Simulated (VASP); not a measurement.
# H3F in VASP: further runs

The runs below take H3F through single point, with PBE+D3(BJ).

Program: VASP 6.6.1. These are calculated values, not measurements. Logs are shortened: lines on timing, memory, paths and dates and some standing lists are left out, and cuts for length are marked.

### Step 1. The cell of the first run

The cell holds a disordered packing, 24 atoms: a = 7.503 Å, b = 7.503 Å, c = 7.503 Å, α = 90.00°, β = 90.00°, γ = 90.00°.

### Step 2. Single point, PBE+D3(BJ)

Contents of INCAR:

```
SYSTEM = H3F
ALGO = Normal
EDIFF = 1E-6
ENCUT = 520
GGA = PE
GGA_COMPAT = .FALSE.
ISIF = 2
ISMEAR = -1
IVDW = 12
LASPH = .TRUE.
LCHARG = .TRUE.
LELF = .TRUE.
LREAL = .FALSE.
LVHAR = .TRUE.
LWAVE = .FALSE.
NBANDS = 48
NELM = 120
PREC = Accurate
SIGMA = 0.05
```

Contents of KPOINTS:

```
k-points
0
G
  1 1 1
  0 0 0
```

Contents of POSCAR:

```
H3F
1.0
    7.5031100000      0.0000000000      0.0000000000
    0.0000000000      7.5031100000      0.0000000000
    0.0000000000      0.0000000000      7.5031100000
H F
18 6
Direct
    1.1687153727      1.1453917109      0.0828189911
    1.1277323670      1.1641972462     -0.0037451137
    0.6197563410      0.5064566560      0.6901937996
    0.6989235130      0.5254621084      0.6486910095
    0.4744965754      0.1904277026      0.6178771203
    0.4131886644      0.2454315610      0.5623401496
    0.7255924543      0.9344658415      0.5847708484
    0.7904855453      0.8551387358      0.5493721937
   -0.1540294624      0.7038947850      0.8710121536
   -0.0825257793      0.6547951449      0.9212446572
    0.5053637758      0.3582514451      0.3152292849
    0.5318461278      0.3398057605      0.2266660092
    0.7561930986      0.0797136121      1.0471391196
    0.1211097798      0.8797951783      0.5693505760
    0.0598285244      0.2199354668      0.6340037664
    0.5413221984      0.0514186784      0.3139231599
    0.4498534608      0.7312167888     -0.0606415206
    0.2144044270      0.7026952824      0.8319616799
    0.7795034326      0.2060345643      1.0557222272
    0.2429659168      0.8528463530      0.5943402136
   -0.0567897845      0.2079137851      0.5944734917
    0.4649405380      0.0481400379      0.2160304194
    0.5706833566      0.7664821654     -0.0834720536
    0.2678489320      0.6134922719      0.9121817486
```

Potentials or basis: VASP PAW PBE potentials, release 64 (H, F).

Launch:

```sh
> cat potpaw_PBE.64/H/POTCAR potpaw_PBE.64/F/POTCAR > POTCAR
> mpirun -np 1 vasp_gam > vasp.out
```

OUTCAR:

```text
SYSTEM = H3F
   EDIFF = 1E-6
   ENCUT = 520
   GGA = PE
   ISIF = 2
   ISMEAR = -1
   IVDW = 12
   LASPH = .TRUE.
   LREAL = .FALSE.
   NELM = 120
   PREC = Accurate
 IVDW          = 12

 ion  position               nearest neighbor table
   1  0.169  0.145  0.083-   2 0.73
   2  0.128  0.164  0.996-   1 0.73
   3  0.620  0.506  0.690-   4 0.69
   4  0.699  0.525  0.649-   3 0.69
   5  0.474  0.190  0.618-   6 0.75
   6  0.413  0.245  0.562-   5 0.75
[... 16 lines left out ...]
  23  0.571  0.766  0.917-  17 0.96
  24  0.268  0.613  0.912-  18 0.99

  LATTYP: Found a simple cubic cell.
 ALAT       =     7.5031100000

  Lattice vectors:

 A1 = (   7.5031100000,   0.0000000000,   0.0000000000)
 A2 = (   0.0000000000,   7.5031100000,   0.0000000000)
 A3 = (   0.0000000000,   0.0000000000,   7.5031100000)

Analysis of symmetry for initial positions (statically):
=====================================================================
 Subroutine PRICEL returns:
 Original cell was already a primitive cell.

 Routine SETGRP: Setting up the symmetry group for a
 simple cubic supercell.

 Subroutine GETGRP returns: Found  1 space group operations
 (whereof  1 operations were pure point group operations)
 out of a pool of 48 trial point group operations.

The static configuration has the point symmetry C_1 .

Analysis of symmetry for dynamics (positions and initial velocities):
=====================================================================
 Subroutine PRICEL returns:
 Original cell was already a primitive cell.

 Routine SETGRP: Setting up the symmetry group for a
 simple cubic supercell.

 Subroutine GETGRP returns: Found  1 space group operations
 (whereof  1 operations were pure point group operations)
 out of a pool of 48 trial point group operations.

The dynamic configuration has the point symmetry C_1 .

 Subroutine INISYM returns: Found  1 space group operations
 (whereof  1 operations are pure point group operations),
 and found     1 'primitive' translations

----------------------------------------------------------------------------------------

                                     Primitive cell

  volume of cell :     422.4000

  direct lattice vectors                    reciprocal lattice vectors
     7.503110000  0.000000000  0.000000000     0.133278067  0.000000000  0.000000000
     0.000000000  7.503110000  0.000000000     0.000000000  0.133278067  0.000000000
     0.000000000  0.000000000  7.503110000     0.000000000  0.000000000  0.133278067

  length of vectors
     7.503110000  7.503110000  7.503110000     0.133278067  0.133278067  0.133278067

  position of ions in fractional coordinates (direct lattice)
     0.168715373  0.145391711  0.082818991
     0.127732367  0.164197246  0.996254886
     0.619756341  0.506456656  0.690193800
     0.698923513  0.525462108  0.648691009
     0.474496575  0.190427703  0.617877120
     0.413188664  0.245431561  0.562340150
[... 16 lines left out ...]
     0.570683357  0.766482165  0.916527946
     0.267848932  0.613492272  0.912181749

  ion indices of the primitive-cell ions
   primitive index   ion index
                 1           1
                 2           2
                 3           3
                 4           4
                 5           5
                 6           6
[... 16 lines left out ...]
                23          23
                24          24

----------------------------------------------------------------------------------------

 KPOINTS: k-points

Automatic generation of k-mesh.
 Grid dimensions read from file:
 generate k-points for:    1    1    1

 Generating k-lattice:

  Cartesian coordinates                     Fractional coordinates (reciprocal lattice)
     0.133278067  0.000000000  0.000000000     1.000000000  0.000000000  0.000000000
     0.000000000  0.133278067  0.000000000     0.000000000  1.000000000  0.000000000
     0.000000000  0.000000000  0.133278067     0.000000000  0.000000000  1.000000000

  Length of vectors
     0.133278067  0.133278067  0.133278067

  Shift w.r.t. Gamma in fractional coordinates (k-lattice)
     0.000000000  0.000000000  0.000000000

 Subroutine IBZKPT returns following result:
 ===========================================

 Found      1 irreducible k-points:

 Following reciprocal coordinates:
            Coordinates               Weight
  0.000000  0.000000  0.000000      1.000000
   k-points           NKPTS =      1   k-points in BZ     NKDIM =      1   number of bands    NBANDS=     48
   number of dos      NEDOS =    301   number of ions     NIONS =     24
   total plane-waves  NPLWV = 175616
   dimension x,y,z NGX =    56 NGY =   56 NGZ =   56
   dimension x,y,z NGXF=   112 NGYF=  112 NGZF=  112
   ions per type =              18   6
   NGX,Y,Z   is equivalent  to a cutoff of  12.41, 12.41, 12.41 a.u.
   NGXF,Y,Z  is equivalent  to a cutoff of  24.82, 24.82, 24.82 a.u.
 SYSTEM =  H3F
   PREC   = accura    normal or accurate (medium, high low for compatibility)
   ISTART =      0    job   : 0-new  1-cont  2-samecut
   ICHARG =      2    charge: 1-file 2-atom 10-const
   ISPIN  =      1    spin polarized calculation?
   LNONCOLLINEAR =      F non collinear calculations
   LSORBIT =      F    spin-orbit coupling
   LASPH  =      T    aspherical Exc in radial PAW
   ENCUT  =  520.0 eV  38.22 Ry    6.18 a.u.  13.95 13.95 13.95*2*pi/ulx,y,z
   NELM   =    120;   NELMIN=  2; NELMDL= -5     # of ELM steps
   EDIFF  = 0.1E-05   stopping-criterion for ELM
   LREAL  =      F    real-space projection
   EDIFFG = 0.1E-04   stopping-criterion for IOM
   NSW    =      0    number of steps for IOM
   IBRION =     -1    ionic relax: 0-MD 1-quasi-New 2-CG
   NFREE  =      0    steps in history (QN), initial steepest desc. (CG)
   ISIF   =      2    stress and relaxation
   ISYM   =      2    0-nonsym 1-usesym 2-fastsym
   POTIM  = 0.5000    time-step for ionic-motion
   TEBEG  =    0.0;   TEEND  =   0.0 temperature during run
   PSTRESS=    0.0 pullay stress
   NELECT =      60.0000    total number of electrons
   NUPDOWN=      -1.0000    fix difference up-down
   EMIN   =  10.00;   EMAX   =-10.00  energy-range for DOS
   EFERMI =   0.00;   METHOD = LEGACY
   ISMEAR =    -1;   SIGMA  =   0.05  broadening in eV -4-tet -1-fermi 0-gaus
   EFERMI_NEDOS =   21; number of points for ismear=-14 and -15
   IALGO  =     38    algorithm
   IMIX   =      4    mixing-type and parameters
     AMIX     =   0.40;   BMIX     =  1.00
     AMIX_MAG =   1.60;   BMIX_MAG =  1.00
  volume/ion in A,a.u.               =      17.60       118.77
  Fermi-wavevector in a.u.,A,eV,Ry     =   0.854182  1.614171  9.927185  0.729628
  Thomas-Fermi vector in A             =   1.970739
   LORBIT       =      0    0 simple, 1 ext, 2 COOP (PROOUT), +10 PAW based schemes
   GGA     = PE    functional components
   LHFCALC =     F    Hartree Fock is set to
   AEXX    =    0.0000 exact exchange contribution
   IVDW    =    12    specifies the selected vdW correction
   LEPSILON=     F    determine dielectric tensor
   LRPA    =     F    only Hartree local field effects (RPA)
 non-spin polarized calculation
  energy-cutoff  :      520.00
  volume of cell :      422.40
 maximum number of plane-waves:      5682
 NGX is ok and might be reduce to    54

 number of electron      60.0000012 magnetization

 Free energy of the ion-electron system (eV)
  ---------------------------------------------------
  ext. energy  EPLUGINS =         0.00000000
  ---------------------------------------------------
  free energy    TOTEN  =       -88.25228860 eV

  energy without entropy =      -88.25228860  energy(sigma->0) =      -88.25228860

 E-fermi :  -6.0654     XC(G=0):  -4.8936

 val. band max:       -7.2743382787   @ k =   0.0000   0.0000   0.0000
 cond. band min:      -0.5017131949   @ k =   0.0000   0.0000   0.0000
 fundamental gap:      6.7726250838
 Fermi energy:        -6.0654088786

 k-point     1 :       0.0000    0.0000    0.0000
  band No.  band energies     occupation
      1     -29.4575      2.00000
      2     -29.1994      2.00000
      3     -28.9427      2.00000
      4     -28.4998      2.00000
      5     -27.9133      2.00000
      6     -27.6431      2.00000
[... 34 lines left out ...]
     41       3.1630      0.00000
     42       3.3331      0.00000
 [bands above 42 left out]

------------------------ aborting loop because EDIFF is reached ----------------------------------------

 Edisp (eV)   -0.36425

 E8    (eV) :    -0.0690

  FORCE on cell =-STRESS in cart. coord.  units (eV):
  Direction    XX          YY          ZZ          XY          YZ          ZX
  --------------------------------------------------------------------------------------
  -------------------------------------------------------------------------------------
  Total       0.78589    -2.42057     0.94442     1.43748     0.76148    -0.41118
  in kB       2.98092    -9.18131     3.58223     5.45240     2.88831    -1.55960
  external pressure =       -0.87 kB  Pullay stress =        0.00 kB

 VOLUME and BASIS-vectors are now :
 -----------------------------------------------------------------------------
  energy-cutoff  :      520.00
  volume of cell :      422.40
      direct lattice vectors                 reciprocal lattice vectors
     7.503110000  0.000000000  0.000000000     0.133278067  0.000000000  0.000000000
     0.000000000  7.503110000  0.000000000     0.000000000  0.133278067  0.000000000
     0.000000000  0.000000000  7.503110000     0.000000000  0.000000000  0.133278067

 POSITION                                       TOTAL-FORCE (eV/Angst)
 -----------------------------------------------------------------------------------
      1.26589      1.09089      0.62140         0.357461     -0.150309      0.540179
      0.95839      1.23199      7.47501        -0.317252      0.139810     -0.568115
      4.65010      3.80000      5.17860        -2.305297     -0.557103      1.192658
      5.24410      3.94260      4.86720         2.304075      0.476037     -1.290492
      3.56020      1.42880      4.63600         0.062447     -0.123773      0.202345
      3.10020      1.84150      4.21930        -0.109201      0.069484     -0.099933
[... 16 lines left out ...]
      4.28190      5.75100      6.87681        -0.165067      0.330257      0.160791
      2.00970      4.60310      6.84420        -0.834365      1.353876     -0.975009
 -----------------------------------------------------------------------------------
    total drift:                                0.001647      0.000582      0.001744

  FREE ENERGIE OF THE ION-ELECTRON SYSTEM (eV)
  ---------------------------------------------------
  free  energy   TOTEN  =       -88.6165387327 eV

  energy  without entropy=      -88.6165387326  energy(sigma->0) =      -88.61653873
```

It took 45 s on 1 thread of Intel Xeon (Emerald Rapids), shared host; peak memory 0.4 GiB.

Results:

- Free energy: -88.6165 eV
- Pressure: -0.1 GPa
- Largest force: 2.683 eV/Å
- Dispersion energy per atom: -0.015 eV

Forces on the atoms (eV/Å):
```
H    0.357 -0.150  0.540
H   -0.317  0.140 -0.568
H   -2.305 -0.557  1.193
H    2.304  0.476 -1.290
H    0.062 -0.124  0.202
H   -0.109  0.069 -0.100
H    1.043 -1.216 -0.502
H   -1.074  1.150  0.460
H    0.088 -0.015  0.045
H    0.142  0.002 -0.006
H   -0.429  0.601  1.540
H    0.492 -0.121 -1.512
H    0.042  1.231  0.001
H    0.556 -0.055 -0.035
H    0.635  0.220  0.275
H    0.216  0.079  0.396
H    0.408 -0.236 -0.027
H    0.607 -1.192  0.766
F   -0.110 -1.297 -0.123
F   -0.797  0.017  0.201
F   -0.483 -0.189 -0.240
F   -0.329 -0.514 -0.402
F   -0.165  0.330  0.161
F   -0.834  1.354 -0.975
```

Stress tensor (GPa, compression positive):
```
 0.30  0.55 -0.16
 0.55 -0.92  0.29
-0.16  0.29  0.36
```

Levels at points of the mesh, in eV from the Fermi level:
```csv
k point,band 27,band 28,band 29,band 30,band 31,band 32,band 33,band 34
"(0.00, 0.00, 0.00)",-1.51,-1.39,-1.33,-1.21,5.56,6.59,7.06,7.27
```

Caveat: the k points lie up to 0.84 Å⁻¹ apart, too coarse for converged energies, forces and pressures; the atoms stand as in a frame of molecular dynamics.

### Step 3. Single point, PBE+D3(BJ)

Contents of INCAR:

```
SYSTEM = H3F
PREC = Accurate
ENCUT = 520
EDIFF = 1E-6
ISMEAR = -1
SIGMA = 0.05
LREAL = .FALSE.
LASPH = .TRUE.
NELM = 120
ALGO = Normal
ISIF = 2
LWAVE = .FALSE.
LCHARG = .FALSE.
GGA = PE
IVDW = 12
NBANDS = 48
GGA_COMPAT = .FALSE.
```

Contents of KPOINTS:

```
Automatic mesh
0
G
  1 1 1
  0 0 0
```

Contents of POSCAR:

```
H3F
1.0
    7.5031100000      0.0000000000      0.0000000000
    0.0000000000      7.5031100000      0.0000000000
    0.0000000000      0.0000000000      7.5031100000
H F
18 6
Direct
    1.1174566280      1.2478292335     -0.0572162743
    1.2055800861      1.2339016754     -0.0354652937
    0.6221820019      0.4092702893      0.5775605049
    0.5640727645      0.4784282784      0.5262884324
    0.5613538919      0.2171099717      0.6675631838
    0.6465718882      0.1728216699      0.6553815684
    0.6141186788      0.7979891005      0.5736021463
    0.6239279445      0.7970561540      0.4835328284
   -0.1934131314      0.6099204197      0.7195949413
   -0.1471789698      0.5754014002      0.8093977031
    0.5010722221      0.5928608270      0.2637839509
    0.5424417342      0.5339919047      0.1775130579
    0.7353084254      0.0257093392      0.9907758250
    0.2869343512      0.9097427600      0.5063500335
   -0.0733162649      0.2258929964      0.6757864406
    0.5239027550      0.0806598864      0.2549742707
    0.4876644485      0.7278848371      0.0155402227
    0.2846952797      0.6628717958      0.7857541739
    0.7445979067      0.1449398983      1.0299995602
    0.2105660186      0.8308687997      0.5514646593
   -0.0578959925      0.1914805994      0.5691773145
    0.4355660519     -0.0097159711      0.2457381006
    0.5851840104      0.7995617817     -0.0272553648
    0.3232392968      0.5888491572      0.8729979968
```

Potentials or basis: VASP PAW PBE potentials, release 64 (H, F).

Launch:

```sh
> cat potpaw_PBE.64/H/POTCAR potpaw_PBE.64/F/POTCAR > POTCAR
> mpirun -np 1 vasp_gam > vasp.out
```

Wall time 58 s (1 thread of Intel Xeon 8481C, shared host); peak memory 0.39 GiB.

It converged, with:

```yaml
Free_energy: -88.3159 eV
Pressure: 1.4 GPa
Largest_force: 7.445 eV/Å
Dispersion_energy_per_atom: -0.016 eV
```

Forces on the atoms (eV/Å):
```
H   -2.497  0.377 -0.558
H    2.484 -0.410  0.582
H   -0.608  1.007 -0.675
H    0.538 -0.420  0.386
H   -0.787  0.039  0.296
H    0.635 -0.773 -0.031
H   -0.327  0.077  3.102
H    0.341  0.020 -3.062
H    0.682 -0.495  1.197
H   -0.554  0.454 -1.135
H    0.733 -1.148 -1.679
H   -0.793  1.026  1.670
H   -0.263 -0.183  0.065
H    2.248  2.328 -1.520
H   -0.925  2.303  7.019
H   -0.190 -0.300 -0.220
H    0.559  0.407 -0.378
H   -0.805  1.547 -1.934
F    0.064  0.039  0.027
F   -2.158 -2.445  1.574
F    1.065 -2.266 -6.981
F    0.113  0.411  0.398
F   -0.186 -0.137  0.056
F    0.629 -1.459  1.802
```

Stress tensor (GPa, compression positive):
```
 0.72  0.14 -0.30
 0.14  0.83 -0.15
-0.30 -0.15  2.51
```

Levels at points of the mesh, in eV from the Fermi level:
```csv
k point,band 26,band 27,band 28,band 29,band 30,band 31,band 32,band 33,band 34,band 35
"(0.00, 0.00, 0.00)",-1.96,-1.95,-1.64,-1.49,-1.20,6.29,7.12,7.45,7.56,8.09
```

Caveat: the k points lie up to 0.84 Å⁻¹ apart, too coarse for converged energies, forces and pressures; the atoms stand as in a frame of molecular dynamics.
